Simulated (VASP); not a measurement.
MoH6:

```
H Mo
1.0
     3.78931    0.00000    0.00000
     0.00000    3.78931    0.00000
     0.00000    0.00000    7.57863
H Mo
6 1
Direct
  0.50000 0.00000 0.00000
  0.50000 0.00000 0.50000
  0.00000 0.50000 0.00000
  0.00000 0.50000 0.50000
  0.00000 0.00000 0.25000
  0.00000 0.00000 0.75000
  0.00000 0.00000 0.00000
```

This cell differs from its parent crystal: atoms taken out.

| Quantity | Value |
| --- | --- |
| Program | VASP 6.6.1 |
| Task | relaxation of cell and atoms |
| Functional | PBE |
| Potentials or basis | VASP PAW PBE potentials, release 64 (H, Mo_sv) |
| Cutoff | 600 eV |
| k mesh | 4 × 4 × 2 |
| Occupations | gaussian, width 0.1 eV |
| Spin | no spin polarisation |

At the start: pressure -8.5 GPa; volume 15.55 Å³/atom.

**Question.** Where does the relaxation end?

**Answer.** Over 31 steps the energy falls by 427.7 meV/atom and the volume is 7.57 Å³/atom (-51.3 %); space group P4/mmm (No. 123, to 0.1 Å) before and after.

Step by step:
| step | energy change (eV) | largest force (eV/Å) | pressure (GPa) | volume (Å³) |
| --- | --- | --- | --- | --- |
| 1 | 0.0000 | 0.3348 | -8.46 | 108.82 |
| 2 | -0.5922 | 0.3071 | -6.12 | 96.39 |
| 3 | -0.8828 | 1.1195 | -1.92 | 85.37 |
| 4 | -0.8986 | 1.4168 | -0.12 | 82.14 |
| 5 | -1.0454 | 0.5169 | 0.64 | 77.83 |
| 6 | -1.0465 | 0.4389 | 0.78 | 77.38 |
| 7 | -1.1117 | 0.3299 | -0.43 | 77.63 |
| 8 | -1.2581 | 0.0334 | -3.64 | 78.29 |
| 9 | -1.3242 | 0.4628 | -8.66 | 78.99 |
| 10 | -1.3370 | 0.1582 | -6.28 | 78.74 |
| 11 | -1.3678 | 0.1482 | -6.35 | 78.20 |
| 12 | -1.4557 | 0.1188 | -6.57 | 76.57 |
| 13 | -1.6014 | 0.0191 | -6.88 | 73.20 |
| 14 | -1.9332 | 1.0984 | -7.73 | 66.12 |
| 15 | -1.7811 | 5.7028 | 13.60 | 50.51 |
| 16 | -1.6473 | 2.6745 | -3.95 | 64.18 |
| 17 | -2.1680 | 3.9330 | -2.03 | 57.53 |
| 18 | -2.2660 | 3.4630 | 3.19 | 54.07 |
| 19 | -2.2310 | 3.1524 | 7.38 | 52.30 |
| 20 | -2.1664 | 2.2293 | 9.98 | 51.41 |
| 21 | -1.2788 | 14.6505 | 4.51 | 55.72 |
| 22 | -2.3679 | 2.3028 | 6.01 | 52.82 |
| 23 | -2.7046 | 0.5735 | -3.38 | 57.47 |
| 24 | -2.7365 | 0.2402 | -5.89 | 59.22 |
| 25 | -2.8806 | 0.1649 | -4.85 | 57.26 |
| 26 | -2.9539 | 0.4767 | -3.39 | 55.49 |
| 27 | -2.8943 | 0.8706 | 1.64 | 51.96 |
| 28 | -2.9666 | 0.6203 | -2.26 | 54.53 |
| 29 | -2.9869 | 0.3648 | -0.08 | 52.97 |
| 30 | -2.9909 | 0.0573 | -0.80 | 53.40 |
| 31 | -2.9937 | 0.0073 | -0.16 | 52.98 |

Final structure:
```
H Mo
1.0
     3.44915    0.00000    0.00000
     0.00000    3.44915    0.00000
     0.00000    0.00000    4.45333
H Mo
6 1
Direct
  0.50000 0.00000 0.00000
  0.50000 0.00000 0.50000
  0.00000 0.50000 0.00000
  0.00000 0.50000 0.50000
  0.00000 0.00000 0.39743
  0.00000 0.00000 0.60257
  0.00000 0.00000 0.00000
```

Caveat: the k points lie up to 0.71 Å⁻¹ apart in the final cell, too coarse for converged energies and pressures of a metal; the cell differs from its parent crystal (atoms taken out); the volume moved by over 15 % at a fixed basis, so the end points are rough.

Time and hardware: the PBE cell relaxation behind this (7 atoms in its input) took 7.1 min of wall time on one MPI rank of Intel Xeon Platinum 8488C (Sapphire Rapids). Launch command: `mpirun -np 1 vasp_std > vasp.out`. The host was shared with other jobs.
